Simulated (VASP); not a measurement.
# Ho2O (I4/mcm) in VASP: relaxation of cell and atoms with PBE

Aim: the relaxation of cell and atoms of Ho2O with PBE.

All numbers are computed with VASP 6.6.1; they aren't measurements. Logs are shortened: lines on timing, memory, paths and dates and some standing lists are left out, and cuts for length are marked.

### 1 The cell of the first run

Symmetry: I4/mcm, No. 140, tetragonal system. The conventional cell has a = 6.780 Å, b = 6.780 Å, c = 5.559 Å, α = 90.00°, β = 90.00°, γ = 90.00°. Ho (site symmetry m2m) has 4 O at 2.89 Å and 11 Ho at 3.13 to 3.59 Å within 3.8 Å. Within 3.7 Å of O (site symmetry 422) lie 2 O at 2.78 Å and 8 Ho at 2.89 Å.

The cell was generated, and may not be a known phase.

### 2 Relaxation of cell and atoms, PBE

Contents of INCAR:

```
PREC     = Accurate       # precision mode
ENCUT    = 600            # plane-wave cutoff, eV
EDIFF    = 1E-7           # SCF threshold, eV
ISMEAR   = 0              # smearing method
SIGMA    = 0.2            # smearing width, eV
LREAL    = F              # projectors in reciprocal space
LASPH    = T              # aspherical terms in the spheres
NELM     = 200            # most SCF steps
ALGO     = Normal         # electronic algorithm
ISIF     = 3              # what is computed and relaxed
LWAVE    = F              # write WAVECAR
LCHARG   = F              # write CHGCAR
GGA      = PE             # functional
IBRION   = 2              # ionic algorithm
NSW      = 36             # ionic steps
EDIFFG   = -0.08          # ionic threshold
GGA_COMPAT= F            
NELMIN   = 4            
LMAXMIX  = 6              # l up to which the mixer works
```

Contents of KPOINTS:

```
regular mesh
0
Gamma
  4 4 4
```

Contents of POSCAR:

```
Ho2O
1.0
   -3.3897870200      3.3897870200      2.7795722600
    3.3897870200     -3.3897870200      2.7795722600
    3.3897870200      3.3897870200     -2.7795722600
Ho O
4 2
Direct
    0.6629999900      0.1629999900      0.8259999800
    0.1629999900      0.3370000100      0.5000000000
    0.3370000100      0.8370000100      0.1740000200
    0.8370000100      0.6629999900      0.5000000000
    0.2500000000      0.2500000000      0.0000000000
    0.7500000000      0.7500000000      0.0000000000
```

Potentials or basis: VASP PAW PBE potentials, release 64 (Ho_3, O), 4f in core.

Command:

```
cat potpaw_PBE.64/Ho_3/POTCAR potpaw_PBE.64/O/POTCAR > POTCAR
mpirun -np 1 vasp_std > vasp.out
```

OUTCAR:

```text
PREC = Accurate
   ENCUT = 600
   EDIFF = 1E-7
   ISMEAR = 0
   LREAL = F
   LASPH = T
   NELM = 200
   ISIF = 3
   GGA = PE
   IBRION = 2
   NSW = 36
   EDIFFG = -0.08
   NELMIN = 4

 ion  position               nearest neighbor table
   1  0.663  0.163  0.826-   3 3.13   3 3.24   3 3.24   4 3.55   2 3.55   2 3.55   4 3.55   4 3.59
                             2 3.59   2 3.59   4 3.59
   2  0.163  0.337  0.500-   4 3.13   4 3.24   4 3.24   3 3.55   1 3.55   1 3.55   3 3.55   3 3.59
                             1 3.59   1 3.59   3 3.59
   3  0.337  0.837  0.174-   1 3.13   1 3.24   1 3.24   4 3.55   2 3.55   4 3.55   2 3.55   4 3.59
                             2 3.59   4 3.59   2 3.59
   4  0.837  0.663  0.500-   2 3.13   2 3.24   2 3.24   1 3.55   3 3.55   1 3.55   3 3.55   3 3.59
                             1 3.59   1 3.59   3 3.59
   5  0.250  0.250  0.000-
   6  0.750  0.750  0.000-

  LATTYP: Found a body centered tetragonal cell.
 ALAT       =     6.7795740400
 C/A-ratio  =     0.8199843364

  Lattice vectors:

 A1 = (  -3.3897870200,   3.3897870200,   2.7795722600)
 A2 = (   3.3897870200,  -3.3897870200,   2.7795722600)
 A3 = (   3.3897870200,   3.3897870200,  -2.7795722600)

Analysis of symmetry for initial positions (statically):
=====================================================================
 Subroutine PRICEL returns:
 Original cell was already a primitive cell.

 Routine SETGRP: Setting up the symmetry group for a
 body centered tetragonal supercell.

 Subroutine GETGRP returns: Found 16 space group operations
 (whereof  8 operations were pure point group operations)
 out of a pool of 16 trial point group operations.

The static configuration has the point symmetry C_4h.
 The point group associated with its full space group is D_4h.

Analysis of symmetry for dynamics (positions and initial velocities):
=====================================================================
 Subroutine PRICEL returns:
 Original cell was already a primitive cell.

 Routine SETGRP: Setting up the symmetry group for a
 body centered tetragonal supercell.

 Subroutine GETGRP returns: Found 16 space group operations
 (whereof  8 operations were pure point group operations)
 out of a pool of 16 trial point group operations.

The dynamic configuration has the point symmetry C_4h.
 The point group associated with its full space group is D_4h.

 Subroutine INISYM returns: Found 16 space group operations
 (whereof  8 operations are pure point group operations),
 and found     1 'primitive' translations

----------------------------------------------------------------------------------------

                                     Primitive cell

  volume of cell :     127.7564

  direct lattice vectors                    reciprocal lattice vectors
    -3.389787020  3.389787020  2.779572260     0.000000000  0.147501892  0.179883793
     3.389787020 -3.389787020  2.779572260     0.147501892  0.000000000  0.179883793
     3.389787020  3.389787020 -2.779572260     0.147501892  0.147501892  0.000000000

  length of vectors
     5.541419857  5.541419857  5.541419857     0.232626282  0.232626282  0.208599177

  position of ions in fractional coordinates (direct lattice)
     0.662999990  0.162999990  0.825999980
     0.162999990  0.337000010  0.500000000
     0.337000010  0.837000010  0.174000020
     0.837000010  0.662999990  0.500000000
     0.250000000  0.250000000  0.000000000
     0.750000000  0.750000000  0.000000000

  ion indices of the primitive-cell ions
   primitive index   ion index
                 1           1
                 2           2
                 3           3
                 4           4
                 5           5
                 6           6

----------------------------------------------------------------------------------------

 KPOINTS: regular mesh

Automatic generation of k-mesh.
 Grid dimensions read from file:
 generate k-points for:    4    4    4

 Generating k-lattice:

  Cartesian coordinates                     Fractional coordinates (reciprocal lattice)
     0.000000000  0.036875473  0.044970948     0.250000000 -0.000000000  0.000000000
     0.036875473  0.000000000  0.044970948    -0.000000000  0.250000000  0.000000000
     0.036875473  0.036875473  0.000000000     0.000000000  0.000000000  0.250000000

  Length of vectors
     0.058156571  0.058156571  0.052149794

  Shift w.r.t. Gamma in fractional coordinates (k-lattice)
     0.000000000  0.000000000  0.000000000

 Subroutine IBZKPT returns following result:
 ===========================================

 Found     13 irreducible k-points:

 Following reciprocal coordinates:
            Coordinates               Weight
  0.000000  0.000000  0.000000      1.000000
  0.250000 -0.000000  0.000000      8.000000
  0.500000 -0.000000  0.000000      4.000000
  0.250000  0.250000  0.000000      8.000000
  0.500000  0.250000  0.000000     16.000000
 -0.250000  0.250000  0.000000      4.000000
  0.500000  0.500000  0.000000      2.000000
  0.250000  0.250000  0.250000      2.000000
 -0.250000  0.250000  0.250000      4.000000
  0.500000  0.500000  0.250000      4.000000
 -0.250000  0.500000  0.250000      8.000000
 -0.250000 -0.250000  0.250000      2.000000
  0.500000  0.500000  0.500000      1.000000
   k-points           NKPTS =     13   k-points in BZ     NKDIM =     13   number of bands    NBANDS=     28
   number of dos      NEDOS =    301   number of ions     NIONS =      6
   total plane-waves  NPLWV = 110592
   dimension x,y,z NGX =    48 NGY =   48 NGZ =   48
   dimension x,y,z NGXF=    96 NGYF=   96 NGZF=   96
   ions per type =               4   2
   NGX,Y,Z   is equivalent  to a cutoff of  14.40, 14.40, 14.40 a.u.
   NGXF,Y,Z  is equivalent  to a cutoff of  28.80, 28.80, 28.80 a.u.
 SYSTEM =  unknown system
   PREC   = accura    normal or accurate (medium, high low for compatibility)
   ISTART =      0    job   : 0-new  1-cont  2-samecut
   ICHARG =      2    charge: 1-file 2-atom 10-const
   ISPIN  =      1    spin polarized calculation?
   LNONCOLLINEAR =      F non collinear calculations
   LSORBIT =      F    spin-orbit coupling
   LASPH  =      T    aspherical Exc in radial PAW
   ENCUT  =  600.0 eV  44.10 Ry    6.64 a.u.  11.07 11.07 11.07*2*pi/ulx,y,z
   NELM   =    200;   NELMIN=  4; NELMDL= -5     # of ELM steps
   EDIFF  = 0.1E-06   stopping-criterion for ELM
   LREAL  =      F    real-space projection
   EDIFFG = -.8E-01   stopping-criterion for IOM
   NSW    =     36    number of steps for IOM
   IBRION =      2    ionic relax: 0-MD 1-quasi-New 2-CG
   NFREE  =      1    steps in history (QN), initial steepest desc. (CG)
   ISIF   =      3    stress and relaxation
   ISYM   =      2    0-nonsym 1-usesym 2-fastsym
   POTIM  = 0.5000    time-step for ionic-motion
   TEBEG  =    0.0;   TEEND  =   0.0 temperature during run
   PSTRESS=    0.0 pullay stress
   NELECT =      48.0000    total number of electrons
   NUPDOWN=      -1.0000    fix difference up-down
   EMIN   =  10.00;   EMAX   =-10.00  energy-range for DOS
   EFERMI =   0.00;   METHOD = LEGACY
   ISMEAR =     0;   SIGMA  =   0.20  broadening in eV -4-tet -1-fermi 0-gaus
   EFERMI_NEDOS =   21; number of points for ismear=-14 and -15
   IALGO  =     38    algorithm
   IMIX   =      4    mixing-type and parameters
     AMIX     =   0.40;   BMIX     =  1.00
     AMIX_MAG =   1.60;   BMIX_MAG =  1.00
  volume/ion in A,a.u.               =      21.29       143.69
  Fermi-wavevector in a.u.,A,eV,Ry     =   1.181302  2.232337 18.986586  1.395475
  Thomas-Fermi vector in A             =   2.317578
   LORBIT       =      0    0 simple, 1 ext, 2 COOP (PROOUT), +10 PAW based schemes
   GGA     = PE    functional components
   LHFCALC =     F    Hartree Fock is set to
   AEXX    =    0.0000 exact exchange contribution
   IVDW    =     0    specifies the selected vdW correction
   LEPSILON=     F    determine dielectric tensor
   LRPA    =     F    only Hartree local field effects (RPA)
 conjugate gradient relaxation of ions
 non-spin polarized calculation
 Gauss-broadening in eV      SIGMA  =   0.20
  energy-cutoff  :      600.00
  volume of cell :      127.76
 maximum number of plane-waves:      4286
 NGX is ok and might be reduce to    48
   NGX = 23   NGY = 23   NGZ = 23

--------------------------------------- Ionic step        1  -------------------------------------------

 number of electron      48.0000004 magnetization

 Free energy of the ion-electron system (eV)
  ---------------------------------------------------
  ext. energy  EPLUGINS =         0.00000000
  ---------------------------------------------------
  free energy    TOTEN  =       -34.50198290 eV

  energy without entropy =      -34.38007918  energy(sigma->0) =      -34.44103104

------------------------ aborting loop because EDIFF is reached ----------------------------------------

  FORCE on cell =-STRESS in cart. coord.  units (eV):
  Direction    XX          YY          ZZ          XY          YZ          ZX
  --------------------------------------------------------------------------------------
  -------------------------------------------------------------------------------------
  Total      -10.9555862    -10.9555862      1.6694355      0.0000000      0.0000000     -0.0000000
  in kB     -137.3926234   -137.3926234     20.9361802      0.0000000      0.0000000     -0.0000000
  external PRESSURE =     -84.6163555 kB  Pullay stress =       0.0000000 kB
[... 145 lines left out ...]
  energy  without entropy=      -35.8372791559  energy(sigma->0) =      -35.89395130

--------------------------------------- Ionic step        5  -------------------------------------------

 number of electron      47.9999998 magnetization

 Free energy of the ion-electron system (eV)
  ---------------------------------------------------
  ext. energy  EPLUGINS =         0.00000000
  ---------------------------------------------------
  free energy    TOTEN  =       -35.95597582 eV

  energy without entropy =      -35.84207637  energy(sigma->0) =      -35.89902609

 E-fermi :   4.7508     XC(G=0): -11.1998

 val. band max:        4.7455262686   @ k =   0.5000   0.2500   0.0000
 cond. band min:       4.7587554473   @ k =   0.5000   0.5000   0.2500
 fundamental gap:      0.0132291787
 Fermi energy:         4.7507850259

 k-point     1 :       0.0000    0.0000    0.0000
  band No.  band energies     occupation
      1     -19.5513      2.00000
      2     -19.4994      2.00000
      3     -19.4994      2.00000
      4     -19.3998      2.00000
      5     -19.3998      2.00000
      6     -19.3447      2.00000
[... 425 lines left out ...]
  FREE ENERGIE OF THE ION-ELECTRON SYSTEM (eV)
  ---------------------------------------------------
  free  energy   TOTEN  =       -35.9559758165 eV

  energy  without entropy=      -35.8420763696  energy(sigma->0) =      -35.89902609

 reached required accuracy - stopping structural energy minimisation
```

It took 5.4 min on 1 thread of Intel Xeon Platinum 8259CL at 2.50GHz (Skylake/Cascade Lake), shared host; peak memory 0.37 GiB.

Results:

```yaml
Free_energy: -35.9560 eV
Relaxed_volume: 18.01 Å³/atom
Relaxed_cell: a = 5.203 Å, b = 5.203 Å, c = 5.203 Å, α = 107.52°, β = 107.52°, γ = 113.46°
Space_group_after_relaxing_to_0.1_Å: I4/mcm (No. 140)
Energy_gained_by_relaxing: 242.3 meV/atom
Ionic_steps: 5
Pressure_after_relaxing: 0.0 GPa
Largest_force_after_relaxing: 0.015 eV/Å
Band_gap_on_the_k_mesh: zero (bands 24 and 25 overlap by 0.30 eV)
```

Forces in eV/Å, atoms in the order of the input:
```
Ho   0.011  0.011  0.000
Ho  -0.011  0.011  0.000
Ho  -0.011 -0.011  0.000
Ho   0.011 -0.011  0.000
O    0.000  0.000  0.000
O    0.000  0.000  0.000
```

Stress tensor (GPa, compression positive):
```
 0.39  0.00  0.00
 0.00  0.39  0.00
 0.00  0.00 -0.68
```

The path:
```tsv
step	energy change (eV)	largest force (eV/Å)	pressure (GPa)	volume (Å³)
1	0.0000	1.1376	-8.46	127.76
2	-1.3260	0.9412	0.48	107.67
3	-1.3343	0.9116	1.74	106.15
4	-1.4486	0.1984	0.28	107.61
5	-1.4540	0.0155	0.03	108.03
```

Final structure:
```yaml
crystal:
  lattice:
    - [-3.07599, 3.07599, 2.85442]
    - [3.07599, -3.07599, 2.85442]
    - [3.07599, 3.07599, -2.85442]
  atoms:
    - { symbol: Ho, position: [0.67656, 0.17656, 0.85313] }
    - { symbol: Ho, position: [0.17656, 0.32344, 0.50000] }
    - { symbol: Ho, position: [0.32344, 0.82344, 0.14687] }
    - { symbol: Ho, position: [0.82344, 0.67656, 0.50000] }
    - { symbol: O, position: [0.25000, 0.25000, 0.00000] }
    - { symbol: O, position: [0.75000, 0.75000, 0.00000] }
```

Levels at points of the mesh, in eV from the Fermi level:
| k point | band 22 | band 23 | band 24 | band 25 | band 26 | band 27 |
| --- | --- | --- | --- | --- | --- | --- |
| (0.00, 0.00, 0.00) | -1.61 | -0.41 | -0.41 | 0.78 | 0.79 | 1.19 |
| (0.50, 0.00, 0.00) | -1.52 | -0.55 | -0.55 | 0.67 | 0.67 | 1.35 |
| (0.50, 0.50, 0.00) | -1.36 | -0.48 | -0.43 | -0.26 | 1.70 | 2.03 |
| (0.50, 0.50, 0.50) | -0.06 | -0.04 | -0.04 | 0.86 | 1.25 | 1.81 |

Caveat: the k points lie up to 0.38 Å⁻¹ apart in the final cell; the volume moved by over 15 % at a fixed basis, so the end points are rough; the highest band is partly filled, so the run has too few bands; spin-orbit coupling is left out, which moves the levels of the heavy elements; the 4f electrons are frozen in the core, so they carry no moment and show no levels; the run has no spin polarisation.
